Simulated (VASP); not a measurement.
Crystal: Pr2B.

```
Pr B
1.0
     6.04764    0.00000    0.00000
    -3.02382    5.23741    0.00000
     0.00000    0.00000    5.66483
Pr B
4 2
Direct
  0.00000 0.65313 0.50000
  0.65313 0.00000 0.50000
  0.34687 0.34687 0.50000
  0.00000 0.00000 0.00000
  0.66667 0.33333 0.00000
  0.33333 0.66667 0.00000
```

The cell was generated, and may not be a known phase.

* Program: VASP 6.6.1
* Task: relaxation of cell and atoms
* Functional: PBE
* Potentials or basis: VASP PAW PBE potentials, release 64 (Pr_3, B), 4f in core
* Cutoff: 500 eV
* k mesh: 3 × 3 × 3
* Occupations: gaussian, width 0.2 eV
* Spin: no spin polarisation

At the start: pressure -6.2 GPa; volume 29.90 Å³/atom.

Q: Where does the relaxation end?

A: Over 24 steps the energy falls by 829.5 meV/atom and the volume is 26.60 Å³/atom (-11.0 %); space group P-62m (No. 189, to 0.1 Å) before, P6/mmm (No. 191, to 0.1 Å).

Step by step:
```tsv
step	energy change (eV)	largest force (eV/Å)	pressure (GPa)	volume (Å³)
1	0.0000	0.9935	-6.16	179.43
2	-1.1496	1.5087	-1.51	151.06
3	-1.3951	1.6099	3.35	136.78
4	-2.1661	0.9972	6.59	130.70
5	-2.3730	0.7070	12.02	125.01
6	-3.1118	0.7826	7.59	133.34
7	-4.3114	0.8421	-0.30	155.34
8	-3.6023	0.2528	-6.82	198.26
9	-4.5758	0.7088	-2.53	166.18
10	-4.5730	0.7149	-2.37	165.34
11	-4.6992	0.5916	-1.67	164.45
12	-4.7671	0.4285	-0.88	163.24
13	-4.8273	0.3772	-0.03	160.21
14	-4.8563	0.2628	2.34	152.57
15	-4.8667	0.3109	1.44	155.32
16	-4.9075	0.2615	0.41	157.82
17	-4.9121	0.2349	-0.03	158.99
18	-4.9269	0.2098	-0.14	159.51
19	-4.9565	0.1366	-0.47	161.05
20	-4.9530	0.0024	-1.10	164.11
21	-4.9649	0.0710	-0.76	162.47
22	-4.9735	0.0338	0.26	159.30
23	-4.9737	0.0385	0.12	159.73
24	-4.9769	0.0284	0.09	159.63
```

Final structure:
```xyz
6
Lattice="7.0255 0.0000 0.0000 -3.5128 6.0843 0.0000 0.0000 0.0000 3.7344" Properties=species:S:1:pos:R:3 pbc="T T T"
Pr   -1.7675    3.0614    1.8672
Pr    3.5350    0.0000    1.8672
Pr    1.7453    3.0229    1.8672
Pr    0.0000    0.0000    0.0000
B     3.5128    2.0281    0.0000
B     0.0000    4.0562    0.0000
```

Caveat: the k points lie up to 0.56 Å⁻¹ apart in the final cell, too coarse for converged energies and pressures of a metal; a cell axis changed by over 15 % at a fixed basis, so the end point is rough.

The PBE cell relaxation behind this (6 atoms in its input) took 15 min on one MPI rank of Intel Xeon Platinum 8488C (Sapphire Rapids). Command: `mpirun -np 1 vasp_std > vasp.out`. The host was shared with other jobs, which can slow a run.
